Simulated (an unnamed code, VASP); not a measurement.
**Two plane-wave programs on Cu**

```
Cu
1.0
     2.57917    0.00000    0.00000
    -1.28958    2.23362    0.00000
     0.00000    0.00000   23.84439
Cu
6
Direct
  0.00000 0.00000 0.37343
  0.66667 0.33333 0.28940
  0.33333 0.66667 0.45779
  0.00000 0.00000 0.62657
  0.66667 0.33333 0.54221
  0.33333 0.66667 0.71060
```

Change from the starting cell: strain +0.030 along x and y, -0.030 along z, atoms carried along.

Alike in both runs: task single point; functional r2SCAN; k mesh 24 × 24 × 2; occupations gaussian, width 0.15 eV; no spin polarisation.

```csv
,VASP,unnamed code
version,VASP 6.6.1,unnamed code
potentials or method,"VASP PAW PBE potentials, release 64 (Cu)","scalar-relativistic, plane waves, PAW"
plane-wave cutoff (eV),520,500
valence electrons in the cell,66,114
```

```tsv
	VASP	unnamed code	unnamed code less VASP
gap on the k mesh at the Fermi level (eV)	none	none	-
rms of the force components (eV/Å)	0.033	0.029	-0.0040
```

VASP's potentials were made for PBE, not for r2SCAN. Atom by atom the forces differ by 0.011 eV/Å (rms over components). A gap of «none» marks a metal or a gap that the smearing closes. VASP's potentials hold 66 valence electrons a cell and the unnamed code's 114, so a difference there can come from the potentials and not from the codes.

Run times:

|  | VASP | unnamed code |
| --- | --- | --- |
| wall time | not given | 61 s |
| run on | 1 core | 2 threads |
| processor | virtual AMD Turin | Intel Xeon 6975P-C (Granite Rapids) |
| launch command | `mpirun -np 1 vasp_std > vasp.out` | `dft run input.yaml --threads 2 --pin off --max-ram 5120MiB --backend cpu --events-out ev --progress --plain --runs-dir out` |

Each run was timed once on a host shared with other jobs, which can slow it. A run may also have computed things that aren't shown. The unnamed code was a development build.
